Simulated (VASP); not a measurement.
# PdPt3Se8 (P-3m1) in VASP: settings compared

The runs below take PdPt3Se8 through single point, with r2SCAN, PBE.

Program: VASP 6.6.1. These are calculated values, not measurements. Logs are shortened: lines on timing, memory, paths and dates and some standing lists are left out, and cuts for length are marked.

### Step 1. The cell of the first run

It takes space group P-3m1 (No. 164, trigonal). Conventional cell: a = 7.501 Å, b = 7.501 Å, c = 6.282 Å, α = 90.00°, β = 90.00°, γ = 120.00°. Within 3.3 Å of Pd (site symmetry -3m) lie 6 Se at 2.53 Å. Pt (site symmetry 2/m) has 6 Se at 2.53 Å within 3.3 Å. Within 3.4 Å of Se (site symmetry 3m) lie 3 Pt at 2.53 Å and 3 Se at 3.39 Å. Se (site symmetry m) has 2 Pt at 2.53 Å and 1 Pd at 2.53 Å and 3 Se at 3.39 to 3.40 Å within 3.4 Å.

### Step 2. Single point, r2SCAN

Input file POSCAR:

```
PdPt3Se8
1.0
    7.5009941822      0.0000000000      0.0000000000
   -3.7504970911      6.4960515154      0.0000000000
    0.0000000000      0.0000000000      6.2823573000
Pd Pt Se
1 3 8
Direct
    0.0000000000      0.0000000000      0.0000000000
    0.0000000000      0.5000000000      0.0000000000
    0.5000000000      0.5000000000      0.0000000000
    0.5000000000      0.0000000000      0.0000000000
    0.3333333333      0.6666666667      0.7916960000
    0.3342070000      0.1671035000      0.7921000000
    0.8328965000      0.6657930000      0.7921000000
    0.8328965000      0.1671035000      0.7921000000
    0.1671035000      0.8328965000      0.2079000000
    0.1671035000      0.3342070000      0.2079000000
    0.6657930000      0.8328965000      0.2079000000
    0.6666666667      0.3333333333      0.2083040000
```

Input file INCAR.step1:

```
PREC = Accurate ; ENCUT = 520
ISMEAR = 0 ; SIGMA = 0.02
LREAL = F ; LASPH = T
NELM = 80 ; NBANDS = 56
GGA = PE ; ALGO = Normal
EDIFF = 1E-4 ; LWAVE = T
LCHARG = F
```

Input file INCAR.step2:

```
PREC = Accurate ; ENCUT = 520
EDIFF = 1E-7 ; ISMEAR = 0
SIGMA = 0.02 ; LREAL = F
LASPH = T ; NELM = 80
ALGO = Normal ; ISIF = 2
LWAVE = F ; LCHARG = F
METAGGA = R2SCAN ; LMIXTAU = T
NBANDS = 56 ; ISTART = 1
```

Input file KPOINTS:

```
regular mesh
0
Gamma
  6 6 6
```

Potentials or basis: VASP PAW PBE potentials, release 64 (Pd, Pt, Se).

The run is started by

```console
$ cat potpaw_PBE.64/Pd/POTCAR potpaw_PBE.64/Pt/POTCAR potpaw_PBE.64/Se/POTCAR > POTCAR
$ cp INCAR.step1 INCAR
$ mpirun -np 1 vasp_std > vasp.out
$ cp INCAR.step2 INCAR
$ mpirun -np 1 vasp_std > vasp.out
```

OUTCAR:

```text
PREC = Accurate
   ENCUT = 520
   EDIFF = 1E-7
   ISMEAR = 0
   LREAL = F
   LASPH = T
   NELM = 80
   ISIF = 2
   METAGGA = R2SCAN
   ISTART = 1

 ion  position               nearest neighbor table
   1  0.000  0.000  0.000-   7 2.53  10 2.53   6 2.53  11 2.53   8 2.53   9 2.53
   2  0.000  0.500  0.000-   8 2.53   9 2.53   7 2.53  10 2.53   5 2.53  12 2.53
   3  0.500  0.500  0.000-   6 2.53  11 2.53  10 2.53   7 2.53   5 2.53  12 2.53
   4  0.500  0.000  0.000-   8 2.53   9 2.53   6 2.53  11 2.53   5 2.53  12 2.53
   5  0.333  0.667  0.792-   4 2.53   2 2.53   3 2.53
   6  0.334  0.167  0.792-   3 2.53   4 2.53   1 2.53
   7  0.833  0.666  0.792-   3 2.53   2 2.53   1 2.53
   8  0.833  0.167  0.792-   2 2.53   4 2.53   1 2.53
   9  0.167  0.833  0.208-   2 2.53   4 2.53   1 2.53
  10  0.167  0.334  0.208-   3 2.53   2 2.53   1 2.53
  11  0.666  0.833  0.208-   3 2.53   4 2.53   1 2.53
  12  0.667  0.333  0.208-   4 2.53   2 2.53   3 2.53

  LATTYP: Found a hexagonal cell.
 ALAT       =     7.5009941822
 C/A-ratio  =     0.8375366181

  Lattice vectors:

 A1 = (   7.5009941822,   0.0000000000,   0.0000000000)
 A2 = (  -3.7504970911,   6.4960515154,   0.0000000000)
 A3 = (   0.0000000000,   0.0000000000,   6.2823573000)

Analysis of symmetry for initial positions (statically):
=====================================================================
 Subroutine PRICEL returns:
 Original cell was already a primitive cell.

 Routine SETGRP: Setting up the symmetry group for a
 hexagonal supercell.

 Subroutine GETGRP returns: Found 12 space group operations
 (whereof 12 operations were pure point group operations)
 out of a pool of 24 trial point group operations.

The static configuration has the point symmetry D_3d.

Analysis of symmetry for dynamics (positions and initial velocities):
=====================================================================
 Subroutine PRICEL returns:
 Original cell was already a primitive cell.

 Routine SETGRP: Setting up the symmetry group for a
 hexagonal supercell.

 Subroutine GETGRP returns: Found 12 space group operations
 (whereof 12 operations were pure point group operations)
 out of a pool of 24 trial point group operations.

The dynamic configuration has the point symmetry D_3d.

 Subroutine INISYM returns: Found 12 space group operations
 (whereof 12 operations are pure point group operations),
 and found     1 'primitive' translations

[... 125 lines left out ...]
   NELECT =      88.0000    total number of electrons
   NUPDOWN=      -1.0000    fix difference up-down
   EMIN   =  10.00;   EMAX   =-10.00  energy-range for DOS
   EFERMI =   0.00;   METHOD = LEGACY
   ISMEAR =     0;   SIGMA  =   0.02  broadening in eV -4-tet -1-fermi 0-gaus
   EFERMI_NEDOS =   21; number of points for ismear=-14 and -15
   IALGO  =     38    algorithm
   IMIX   =      4    mixing-type and parameters
     AMIX     =   0.40;   BMIX     =  1.00
     AMIX_MAG =   1.60;   BMIX_MAG =  1.00
  volume/ion in A,a.u.               =      25.51       172.15
  Fermi-wavevector in a.u.,A,eV,Ry     =   1.080452  2.041758 15.883117  1.167376
  Thomas-Fermi vector in A             =   2.216443
   LORBIT       =      0    0 simple, 1 ext, 2 COOP (PROOUT), +10 PAW based schemes
   METAGGA = R2SCAN    functional components
   LHFCALC =     F    Hartree Fock is set to
   AEXX    =    0.0000 exact exchange contribution
   IVDW    =     0    specifies the selected vdW correction
   LEPSILON=     F    determine dielectric tensor
   LRPA    =     F    only Hartree local field effects (RPA)
 non-spin polarized calculation
 Gauss-broadening in eV      SIGMA  =   0.02
  energy-cutoff  :      520.00
  volume of cell :      306.12
 maximum number of plane-waves:      8274
   NGX = 27   NGY = 27   NGZ = 23

 number of electron      87.9999993 magnetization

 Free energy of the ion-electron system (eV)
  ---------------------------------------------------
  ext. energy  EPLUGINS =         0.00000000
  ---------------------------------------------------
  free energy    TOTEN  =      -296.86551893 eV

  energy without entropy =     -296.86551893  energy(sigma->0) =     -296.86551893

 E-fermi :   3.2329     XC(G=0):  -9.7461

 val. band max:        3.1231168339   @ k =   0.1667   0.1667   0.0000
 cond. band min:       3.7356298619   @ k =   0.5000  -0.0000   0.3333
 fundamental gap:      0.6125130280
 Fermi energy:         3.2329008071

 k-point     1 :       0.0000    0.0000    0.0000
  band No.  band energies     occupation
      1     -11.6583      2.00000
      2     -10.1823      2.00000
      3     -10.1427      2.00000
      4     -10.1427      2.00000
      5     -10.0840      2.00000
      6     -10.0184      2.00000
[... 1405 lines left out ...]
     55       8.8662      0.00000
     56       9.7399      0.00000

 [... further k-points ...]

------------------------ aborting loop because EDIFF is reached ----------------------------------------

  FORCE on cell =-STRESS in cart. coord.  units (eV):
  Direction    XX          YY          ZZ          XY          YZ          ZX
  --------------------------------------------------------------------------------------
  -------------------------------------------------------------------------------------
  Total       -4.7685440     -4.7685440     -2.2063266      0.0000000      0.0000000      0.0000000
  in kB      -24.9577516    -24.9577516    -11.5475397      0.0000000      0.0000000      0.0000000
  external PRESSURE =     -20.4876810 kB  Pullay stress =       0.0000000 kB

 VOLUME and BASIS-vectors are now :
 -----------------------------------------------------------------------------
  energy-cutoff  :      520.00
  volume of cell :      306.12
      direct lattice vectors                 reciprocal lattice vectors
     7.500994182  0.000000000  0.000000000     0.133315661  0.076969833  0.000000000
    -3.750497091  6.496051515  0.000000000     0.000000000  0.153939666  0.000000000
     0.000000000  0.000000000  6.282357300     0.000000000  0.000000000  0.159175920

 POSITION                                       TOTAL-FORCE (eV/Angst)
 -----------------------------------------------------------------------------------
      0.00000      0.00000      0.00000        -0.000000      0.000000      0.000000
     -1.87525      3.24803      0.00000        -0.000000      0.000000      0.000000
      1.87525      3.24803      0.00000        -0.000000      0.000000      0.000000
      3.75050      0.00000      0.00000        -0.000000      0.000000      0.000000
     -0.00000      4.33070      4.97372        -0.000000      0.000000      0.116021
      1.88016      1.08551      4.97626         0.026171      0.015110      0.101006
      3.75050      4.32503      4.97626         0.000000     -0.030220      0.101006
      5.62083      1.08551      4.97626        -0.026171      0.015110      0.101006
     -1.87033      5.41054      1.30610         0.026171     -0.015110     -0.101006
      0.00000      2.17103      1.30610        -0.000000      0.030220     -0.101006
      1.87033      5.41054      1.30610        -0.026171     -0.015110     -0.101006
      3.75050      2.16535      1.30864        -0.000000      0.000000     -0.116021
 -----------------------------------------------------------------------------------
    total drift:                               -0.000000      0.000000      0.000000

  FREE ENERGIE OF THE ION-ELECTRON SYSTEM (eV)
  ---------------------------------------------------
  free  energy   TOTEN  =      -296.8655189308 eV

  energy  without entropy=     -296.8655189308  energy(sigma->0) =     -296.86551893
```

It took 1.5 h on 1 thread of Intel Xeon 8259CL, shared host; peak memory 0.76 GiB.

Results:

```yaml
Free_energy: -296.8655 eV
Pressure: -2.0 GPa
Largest_force: 0.116 eV/Å
Band_gap_on_the_k_mesh: 0.61 eV (least direct gap 0.90 eV)
```

Forces in eV/Å, atoms in the order of the input:
```
Pd   0.000  0.000  0.000
Pt   0.000  0.000  0.000
Pt   0.000  0.000  0.000
Pt   0.000  0.000  0.000
Se   0.000  0.000  0.116
Se   0.026  0.015  0.101
Se   0.000 -0.030  0.101
Se  -0.026  0.015  0.101
Se   0.026 -0.015 -0.101
Se   0.000  0.030 -0.101
Se  -0.026 -0.015 -0.101
Se   0.000  0.000 -0.116
```

Stress tensor (GPa, compression positive):
```
-2.50  0.00  0.00
 0.00 -2.50  0.00
 0.00  0.00 -1.15
```

Levels at points of the mesh, in eV from the valence-band top:
| k point | band 41 | band 42 | band 43 | band 44 | band 45 | band 46 | band 47 | band 48 |
| --- | --- | --- | --- | --- | --- | --- | --- | --- |
| (0.00, 0.00, 0.00) | -1.73 | -0.37 | -0.37 | -0.16 | 1.60 | 1.60 | 1.90 | 2.36 |
| (0.50, 0.00, 0.00) | -0.76 | -0.66 | -0.55 | -0.44 | 0.71 | 1.11 | 1.27 | 1.43 |
| (0.00, 0.00, 0.50) | -1.42 | -1.34 | -0.42 | -0.42 | 1.74 | 1.74 | 2.17 | 2.27 |
| (0.50, 0.00, 0.50) | -0.86 | -0.80 | -0.71 | -0.67 | 0.71 | 1.10 | 1.39 | 1.51 |

Caveat: the PAW data sets were made with another functional, which shifts forces and pressure a little; spin-orbit coupling is left out, which moves the levels of the heavy elements. A k mesh can miss the band edges.

### Step 3. Single point, PBE

Input file INCAR:

```
ALGO = Normal
EDIFF = 1E-7
ENCUT = 520
GGA = PE
ISIF = 2
ISMEAR = 0
LASPH = T
LCHARG = T
LELF = T
LREAL = F
LVHAR = T
LWAVE = F
NBANDS = 56
NELM = 80
PREC = Accurate
SIGMA = 0.02
```

Input file KPOINTS:

```
k-points
0
Gamma
  6 6 6
```

POSCAR is that of step 2.

Potentials or basis: VASP PAW PBE potentials, release 64 (Pd, Pt, Se).

The run is started by

```console
$ cat potpaw_PBE.64/Pd/POTCAR potpaw_PBE.64/Pt/POTCAR potpaw_PBE.64/Se/POTCAR > POTCAR
$ mpirun -np 1 vasp_std > vasp.out
```

OUTCAR:

```text
EDIFF = 1E-7
   ENCUT = 520
   GGA = PE
   ISIF = 2
   ISMEAR = 0
   LASPH = T
   LREAL = F
   NELM = 80
   PREC = Accurate

 ion  position               nearest neighbor table
   1  0.000  0.000  0.000-   7 2.53  10 2.53   6 2.53  11 2.53   8 2.53   9 2.53
   2  0.000  0.500  0.000-   8 2.53   9 2.53   7 2.53  10 2.53   5 2.53  12 2.53
   3  0.500  0.500  0.000-   6 2.53  11 2.53  10 2.53   7 2.53   5 2.53  12 2.53
   4  0.500  0.000  0.000-   8 2.53   9 2.53   6 2.53  11 2.53   5 2.53  12 2.53
   5  0.333  0.667  0.792-   4 2.53   2 2.53   3 2.53
   6  0.334  0.167  0.792-   3 2.53   4 2.53   1 2.53
   7  0.833  0.666  0.792-   3 2.53   2 2.53   1 2.53
   8  0.833  0.167  0.792-   2 2.53   4 2.53   1 2.53
   9  0.167  0.833  0.208-   2 2.53   4 2.53   1 2.53
  10  0.167  0.334  0.208-   3 2.53   2 2.53   1 2.53
  11  0.666  0.833  0.208-   3 2.53   4 2.53   1 2.53
  12  0.667  0.333  0.208-   4 2.53   2 2.53   3 2.53

  LATTYP: Found a hexagonal cell.
 ALAT       =     7.5009941822
 C/A-ratio  =     0.8375366181

  Lattice vectors:

[... 212 lines left out ...]
      6      -9.2613      2.00000
[... 1405 lines left out ...]
     55       8.7315      0.00000
     56       9.5010      0.00000

 [... further k-points ...]

------------------------ aborting loop because EDIFF is reached ----------------------------------------

  FORCE on cell =-STRESS in cart. coord.  units (eV):
  Direction    XX          YY          ZZ          XY          YZ          ZX
  --------------------------------------------------------------------------------------
  -------------------------------------------------------------------------------------
  Total       -0.0358569     -0.0358569      0.0070092      0.0000000      0.0000000      0.0000000
  in kB       -0.1876689     -0.1876689      0.0366851      0.0000000      0.0000000      0.0000000
  external PRESSURE =      -0.1128843 kB  Pullay stress =       0.0000000 kB

 VOLUME and BASIS-vectors are now :
 -----------------------------------------------------------------------------
  energy-cutoff  :      520.00
  volume of cell :      306.12
      direct lattice vectors                 reciprocal lattice vectors
     7.500994182  0.000000000  0.000000000     0.133315661  0.076969833  0.000000000
    -3.750497091  6.496051515  0.000000000     0.000000000  0.153939666  0.000000000
     0.000000000  0.000000000  6.282357300     0.000000000  0.000000000  0.159175920

 POSITION                                       TOTAL-FORCE (eV/Angst)
 -----------------------------------------------------------------------------------
      0.00000      0.00000      0.00000         0.000000     -0.000000      0.000000
     -1.87525      3.24803      0.00000         0.000000     -0.000000      0.000000
      1.87525      3.24803      0.00000         0.000000     -0.000000      0.000000
      3.75050      0.00000      0.00000         0.000000     -0.000000      0.000000
     -0.00000      4.33070      4.97372         0.000000     -0.000000      0.000258
      1.88016      1.08551      4.97626         0.003477      0.002008     -0.000023
      3.75050      4.32503      4.97626         0.000000     -0.004015     -0.000023
      5.62083      1.08551      4.97626        -0.003477      0.002008     -0.000023
     -1.87033      5.41054      1.30610         0.003477     -0.002008      0.000023
      0.00000      2.17103      1.30610        -0.000000      0.004015      0.000023
      1.87033      5.41054      1.30610        -0.003477     -0.002008      0.000023
      3.75050      2.16535      1.30864         0.000000     -0.000000     -0.000258
 -----------------------------------------------------------------------------------
    total drift:                               -0.000000      0.000000      0.000000

  FREE ENERGIE OF THE ION-ELECTRON SYSTEM (eV)
  ---------------------------------------------------
  free  energy   TOTEN  =       -55.8945798868 eV

  energy  without entropy=      -55.8945798868  energy(sigma->0) =      -55.89457989
```

It took 9.8 min on 1 thread of Intel Xeon Platinum 8488C (Sapphire Rapids), shared host; peak memory 0.74 GiB.

Results:

- Free energy: -55.8946 eV
- Pressure: 0.0 GPa
- Largest force: 0.004 eV/Å
- Band gap on the k mesh: 0.47 eV (least direct gap 0.76 eV)

Forces in eV/Å, atoms in the order of the input:
```
Pd   0.000  0.000  0.000
Pt   0.000  0.000  0.000
Pt   0.000  0.000  0.000
Pt   0.000  0.000  0.000
Se   0.000  0.000  0.000
Se   0.003  0.002  0.000
Se   0.000 -0.004  0.000
Se  -0.003  0.002  0.000
Se   0.003 -0.002  0.000
Se   0.000  0.004  0.000
Se  -0.003 -0.002  0.000
Se   0.000  0.000  0.000
```

Levels at points of the mesh, in eV from the valence-band top:
```tsv
k point	band 40	band 41	band 42	band 43	band 44	band 45	band 46	band 47	band 48	band 49
(0.00, 0.00, 0.00)	-2.04	-1.67	-0.34	-0.34	-0.17	1.46	1.46	1.73	2.20	2.20
(0.50, 0.00, 0.00)	-0.74	-0.71	-0.62	-0.56	-0.46	0.59	0.95	1.11	1.30	1.32
(0.00, 0.00, 0.50)	-1.40	-1.39	-1.31	-0.39	-0.39	1.61	1.61	1.98	2.10	2.10
(0.50, 0.00, 0.50)	-0.83	-0.81	-0.78	-0.66	-0.65	0.59	0.93	1.25	1.38	1.47
```

Caveat: spin-orbit coupling is left out, which moves the levels of the heavy elements; this functional lacks dispersion, which binds the layers, so the pressure and a relaxed spacing across them are unreliable. A k mesh can miss the band edges.
